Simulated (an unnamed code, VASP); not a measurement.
**Si3Ru4: VASP beside the unnamed code**

```
CELL_PARAMETERS angstrom
4.83055 0.00000 0.00000
-2.41527 4.18338 0.00000
0.00000 0.00000 4.61356
ATOMIC_POSITIONS crystal
Si 0.50000 0.00000 0.00000
Si 0.50000 0.50000 0.00000
Si 0.00000 0.50000 0.00000
Ru 0.00000 0.00000 0.74633
Ru 0.00000 0.00000 0.25367
Ru 0.33333 0.66667 0.50000
Ru 0.66667 0.33333 0.50000
```

Alike in both runs: functional PBE; k mesh 4 × 4 × 4; occupations gaussian, width 0.2 eV; no spin polarisation.

The unnamed code relaxed the structure, and its values are those at the end. VASP's run is a single point on that final structure, the one shown.

|  | VASP | unnamed code |
| --- | --- | --- |
| version | VASP 6.6.1 | unnamed code |
| potentials or method | VASP PAW PBE potentials, release 64 (Si, Ru_pv), cutoff 500 eV | scalar-relativistic, plane waves, PAW |
| valence electrons in the cell | 68 | 76 |

```csv
,VASP,unnamed code,unnamed code less VASP
gap on the k mesh at the Fermi level (eV),none,none,-
pressure (GPa),0.2,0.2,-0.01
rms of the force components (eV/Å),0.008,0.010,+0.0022
```

A gap of «none» marks a metal or a gap that the smearing closes. With one functional, cell and mesh, what is left measures potentials, basis and numerics. VASP's potentials hold 68 valence electrons a cell and the unnamed code's 76, so a difference there can come from the potentials and not from the codes.

The k mesh is coarse, so the values compare programs but aren't converged.

Run times:

|  | VASP | unnamed code |
| --- | --- | --- |
| wall time | not given | 9.5 s |
| run on | 1 core | 1 thread |
| processor | Intel Xeon Platinum 8259CL (Skylake/Cascade Lake) | Intel Xeon Gold 6455B (Sapphire Rapids) |
| launch command | `mpirun -np 1 vasp_std > vasp.out` | `dft run input.yaml --threads 1 --pin off --max-ram 2560MiB --backend cpu --events-out ev --progress --plain --runs-dir out` |

Each run was timed once on a host shared with other jobs, which can slow it. The unnamed code's time covers its whole relaxation, of 6 steps. The unnamed code was a development build. These times show the scale of the cost.
